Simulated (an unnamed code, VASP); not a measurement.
# MgCd3Se4 in VASP and in the unnamed code

```
CELL_PARAMETERS angstrom
4.36228 0.00000 0.00000
0.00000 4.36228 0.00000
0.00000 0.00000 12.21874
ATOMIC_POSITIONS crystal
Mg 0.50000 0.50000 0.50000
Cd 0.00000 0.00000 0.74511
Cd 0.50000 0.50000 0.00000
Cd 0.00000 0.00000 0.25489
Se 0.50000 0.00000 0.12740
Se 0.00000 0.50000 0.38309
Se 0.50000 0.00000 0.61691
Se 0.00000 0.50000 0.87260
```

Alike in both runs: functional PBE; k mesh 4 × 4 × 2; occupations gaussian, width 0.1 eV; no spin polarisation.

The unnamed code relaxed the structure, and its values are those at the end. VASP's run is a single point on that final structure, the one shown.

|  | VASP | unnamed code |
| --- | --- | --- |
| version | VASP 6.6.1 | unnamed code |
| potentials or method | VASP PAW PBE potentials, release 64 (Mg, Cd, Se) | scalar-relativistic, plane waves, PAW |
| plane-wave cutoff (eV) | 520 | 420 |
| valence electrons in the cell | 62 | 134 |

```tsv
	VASP	unnamed code	unnamed code less VASP
gap on the k mesh at the Fermi level (eV)	0.91	0.91	+0.001
least direct gap on the mesh (eV)	0.91	0.91	+0.001
pressure (GPa)	0.1	0.0	-0.18
rms of the force components (eV/Å)	0.012	0.003	-0.0089
```

With one functional, cell and mesh, what is left measures potentials, basis and numerics. VASP's potentials hold 62 valence electrons a cell and the unnamed code's 134, so a difference there can come from the potentials and not from the codes.

Time and hardware:

- unnamed code: 82 s of wall time on 1 thread of an Arm Neoverse V1, started by `dft run input.yaml --threads 1 --pin off --max-ram 2560MiB --backend cpu --events-out ev --progress --plain --runs-dir out`.

Each run was timed once on a shared host, so it is rough. The unnamed code's time covers its whole relaxation, of 4 steps. The unnamed code was a development build.
